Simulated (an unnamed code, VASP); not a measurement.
One calculation of SnO2, two programs

Contents of INCAR:

```
ALGO = Normal ; EDIFF = 1E-7
ENCUT = 520 ; GGA = PE
ISIF = 2 ; ISMEAR = 0
LASPH = T ; LCHARG = F
LREAL = F ; LWAVE = F
NBANDS = 35 ; NELM = 80
PREC = Accurate ; SIGMA = 0.05
```

File KPOINTS:

```
k-points
0
Gamma
  6 6 8
```

File POSCAR:

```
SnO2
1.0
    4.8277933061      0.0000000000      0.0000000000
    0.0000000000      4.8278069700      0.0000000000
    0.0000000000      0.0000000000      3.2379014612
Sn O
2 4
Direct
    0.5000000000      0.5000000000      0.5000000000
    0.0000000000      0.0000000000      0.0000000000
    0.3065724418      0.3066303342      0.0000000000
    0.8065724418      0.1933696658      0.5000000000
    0.1934275582      0.8066303342      0.5000000000
    0.6934275582      0.6933696658      0.0000000000
```

Input for the unnamed code:

```yaml
crystal:
  lattice:
    - [4.8277933061, 0.0, 0.0]
    - [0.0, 4.82780697, 0.0]
    - [0.0, 0.0, 3.2379014612]
  atoms:
    - { symbol: Sn, position: [0.5, 0.5, 0.5] }
    - { symbol: Sn, position: [0.0, 0.0, 0.0] }
    - { symbol: O, position: [0.3065724418, 0.3066303342, 0.0] }
    - { symbol: O, position: [0.8065724418, 0.1933696658, 0.5] }
    - { symbol: O, position: [0.1934275582, 0.8066303342, 0.5] }
    - { symbol: O, position: [0.6934275582, 0.6933696658, 0.0] }
basis:
  ecutwfc: 520.0
kpoints:
  mp_grid: { grid: [6, 6, 8] }
hamiltonian:
  xc: pbe
  pseudopotentials: { kind: paw, paw: { folder: soft_1 } }
scf:
  occupations: { method: gaussian, width: 0.05 }
output:
  forces: true
  stress: true
  eigenvalues: true
```

Alike in both runs: task single point; functional PBE; k mesh 6 × 6 × 8; occupations gaussian, width 0.05 eV; no spin polarisation.

|  | VASP | unnamed code |
| --- | --- | --- |
| version | VASP 6.6.1 | unnamed code |
| potentials or method | VASP PAW PBE potentials, release 64 (Sn_d, O) | scalar-relativistic, plane waves, PAW |
| plane-wave cutoff (eV) | 520 | 520 |
| valence electrons in the cell | 52 | 52 |

VASP gave:

```
gap on the k mesh at the Fermi level (eV)                     : 0.67
least direct gap on the mesh (eV)                             : 0.67
pressure (GPa)                                                : 0.6
traceless stress, the component that is largest in VASP (GPa) : 0.21
rms of the force components (eV/Å)                            : 0.009
```

Question: What did the unnamed code give for the same quantities?

Answer: gap on the k mesh at the Fermi level (eV): 0.68; least direct gap on the mesh (eV): 0.68; pressure (GPa): 0.0; traceless stress, the component that is largest in VASP (GPa): 0.00; rms of the force components (eV/Å): 0.000.

Atom by atom the forces differ by 0.009 eV/Å (rms over components).

Run times:

- unnamed code: 2.9 s of wall time on 2 threads of an AMD EPYC 9R45 (Zen 5), started by `dft run input.yaml --threads 2 --pin off --max-ram 4096MiB --backend cpu --events-out ev --progress --plain --runs-dir out`.

Each run was timed once on a shared host, so it is rough. A time includes anything else that the run computed. The unnamed code was a development build. These times show the scale of the cost.
